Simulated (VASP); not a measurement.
A run of VASP 6.6.1 is set up as follows.

File INCAR:

```
PREC = Accurate
ENCUT = 400
EDIFF = 1E-6
ISMEAR = 0
SIGMA = 0.05
LREAL = F
LASPH = T
NELM = 120
ALGO = Normal
ISIF = 2
LWAVE = F
LCHARG = T
LDIPOL = T
IDIPOL = 3
DIPOL = 0.5 0.5 0.282
GGA = PE
IVDW = 12
LELF = T
LVHAR = T
LVACPOTAV = T
NBANDS = 18
GGA_COMPAT = F
NELMDL = -8
```

KPOINTS

```
regular mesh
0
Gamma
  6 6 1
```

The input POSCAR:

```
InSbH2
1.0
    4.6453219063      0.0000000000      0.0000000000
   -2.3226609532      4.0229667796      0.0000000000
    0.0000000000      0.0000000000     18.7745581424
In Sb H
1 1 2
Direct
    0.3333333333      0.6666666667      0.2543100139
    0.6666666667      0.3333333333      0.2130542817
    0.0807861506      0.5403932509      0.3294116482
   -0.0807861506      0.4596067491      0.3294116482
```

Potentials or basis: VASP PAW PBE potentials, release 64 (In_d, Sb, H).

Run with:

```console
$ cat potpaw_PBE.64/In_d/POTCAR potpaw_PBE.64/Sb/POTCAR potpaw_PBE.64/H/POTCAR > POTCAR
$ mpirun -np 1 vasp_std > vasp.out
```

Problem. Predict the band gap on the k mesh.

Solution. 0.21 eV (least direct gap 0.22 eV).

Problem. Estimate the largest force.

Solution. 5.650 eV/Å.

Forces in eV/Å, atoms in the order of the input:
```
In   1.806  1.042 -2.304
Sb  -1.095 -0.632 -1.420
H    4.141  2.391  2.990
H   -4.852 -2.801  0.734
```

Caveat: spin-orbit coupling is left out, which moves the levels of the heavy elements.

Cost: the PBE+D3(BJ) single point behind this (4 atoms in its input) took 2.3 min on one MPI rank of Intel Xeon 8481C. The host was shared with other jobs, which can slow a run.
